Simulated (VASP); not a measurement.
Write the native input for VASP 6.6.1 that does the following.

```
Task                    : single point
Functional              : PBE
Potentials or basis     : VASP PAW PBE potentials, release 64 (C)
Cutoff                  : 520 eV
k mesh                  : 12 × 12 × 10
Occupations             : gaussian, width 0.02 eV
Spin                    : no spin polarisation
Dipole correction       : no
k mesh for the DOS      : 18 × 18 × 15
Occupations for the DOS : tetrahedron
Further INCAR settings  : ALGO = Normal; EDIFF = 1e-06; NBANDS = 13
```

Crystal: C.

```
CELL_PARAMETERS angstrom
2.60537 0.00000 0.00000
-1.30268 2.25632 0.00000
0.00000 0.00000 2.80036
ATOMIC_POSITIONS crystal
C 0.00000 0.50000 0.33333
C 0.50000 0.50000 0.66667
C 0.50000 0.00000 0.00000
```

The input as run:

POSCAR

```
C
1.0
    2.6053683158      0.0000000000      0.0000000000
   -1.3026841579      2.2563151477      0.0000000000
    0.0000000000      0.0000000000      2.8003551717
C
3
Direct
    0.0000000000      0.5000000000      0.3333333333
    0.5000000000      0.5000000000      0.6666666667
    0.5000000000      0.0000000000      0.0000000000
```

INCAR.step1

```
PREC = Accurate
ENCUT = 520
EDIFF = 1E-6
ISMEAR = 0
SIGMA = 0.02
LREAL = False
LASPH = True
NELM = 120
ALGO = Normal
ISIF = 2
LWAVE = False
LCHARG = True
GGA = PE
NBANDS = 13
GGA_COMPAT = False
NEDOS = 2001
LORBIT = 11
```

KPOINTS.step1

```
regular mesh
0
Gamma
  12 12 10
```

INCAR.step2

```
PREC = Accurate
ENCUT = 520
EDIFF = 1E-6
ISMEAR = -5
SIGMA = 0.02
LREAL = False
LASPH = True
NELM = 120
ALGO = Normal
ISIF = 2
LWAVE = False
LCHARG = False
GGA = PE
LORBIT = 10
NBANDS = 13
NEDOS = 2001
ICHARG = 11
GGA_COMPAT = False
```

KPOINTS.step2

```
regular mesh
0
Gamma
  18 18 15
```

Potentials or basis: VASP PAW PBE potentials, release 64 (C).

The run is started by

```sh
$ cat potpaw_PBE.64/C/POTCAR > POTCAR
$ cp INCAR.step1 INCAR
$ cp KPOINTS.step1 KPOINTS
$ mpirun -np 1 vasp_std > vasp.out
$ cp INCAR.step2 INCAR
$ cp KPOINTS.step2 KPOINTS
$ mpirun -np 1 vasp_std > vasp.out
```

It gave:

The valence electrons inside the program's atomic spheres are C 2.46.

It took 52 s on 1 thread of Intel Xeon 8481C, on a shared host, peak memory 0.16 GiB.
